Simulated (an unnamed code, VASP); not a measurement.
## B2F: VASP beside the unnamed code

INCAR

```
SYSTEM = B2F
ALGO = Normal
EDIFF = 1E-6
EDIFFG = -0.04
ENCUT = 600
GGA = PE
IBRION = 2
ISIF = 3
ISMEAR = 0
LASPH = .True.
LCHARG = .False.
LREAL = .False.
LWAVE = .False.
NELM = 60
NSW = 90
PREC = Accurate
SIGMA = 0.1
```

KPOINTS

```
k-points
0
Gamma
  6 6 4
  0 0 0
```

The input POSCAR:

```
B2F
1.0
    2.5690699700      0.0000000000      0.0000000000
   -1.2845349900      2.2248798600      0.0000000000
    0.0000000000      0.0000000000      4.9085107400
B F
2 1
Direct
    0.0000000000      0.0000000000      0.7440564900
    0.0000000000      0.0000000000      0.2559435100
    0.0000000000      0.0000000000      0.0000000000
```

Input for the unnamed code:

```yaml
crystal:
  lattice:
    - [2.56906997, 0.0, 0.0]
    - [-1.28453499, 2.22487986, 0.0]
    - [0.0, 0.0, 4.90851074]
  atoms:
    - { symbol: B, position: [0.0, 0.0, 0.74405649] }
    - { symbol: B, position: [0.0, 0.0, 0.25594351] }
    - { symbol: F, position: [0.0, 0.0, 0.0] }
basis:
  ecutwfc: 420
kpoints:
  mp_grid: { grid: [6, 6, 4] }
hamiltonian:
  xc: pbe
scf:
  occupations: { method: gaussian, width: 0.1 }
  lower_state_search: "off"
output:
  forces: true
  stress: true
  eigenvalues: true
relax:
  adjacent_minimum: "off"
  f_tol: 0.04
  max_steps: 70
  cell: { stress_tol: 0.4 }
```

Alike in both runs: task relaxation of cell and atoms; functional PBE; k mesh 6 × 6 × 4; occupations gaussian, width 0.1 eV; no spin polarisation.

|  | VASP | unnamed code |
| --- | --- | --- |
| version | VASP 6.6.1 | unnamed code |
| potentials or method | VASP PAW PBE potentials, release 64 (B, F), cutoff 600 eV | scalar-relativistic, plane waves, PAW |
| valence electrons in the cell | 13 | 13 |

```csv
,VASP,unnamed code,unnamed code less VASP
"gap on the k mesh at the Fermi level, each at its own relaxed structure (eV)",none,none,-
relaxed volume (Å³/atom),7.13,7.15,+0.017
relaxed cell length with the largest relative difference (Å),2.207,2.210,+0.0026
```

A gap of «none» marks a metal or a gap that the smearing closes.

The k mesh is coarse, so the values compare programs but aren't converged. Noted on VASP's run: the volume moved by over 15 %.

How long it took:

|  | VASP | unnamed code |
| --- | --- | --- |
| wall time | not given | 5 s |
| run on | 1 core | 1 thread |
| processor | Intel Xeon Platinum 8259CL (Skylake/Cascade Lake) | AMD EPYC 7R13 (Zen 3) |
| launch command | `mpirun -np 1 vasp_std > vasp.out` | `dft run input.yaml --threads 1 --pin off --max-ram 2560MiB --backend cpu --events-out ev --progress --plain --runs-dir out` |

Each time is that of a single run on a shared host, so it is rough. The unnamed code's time covers its whole relaxation, of 7 steps. The unnamed code was a development build.
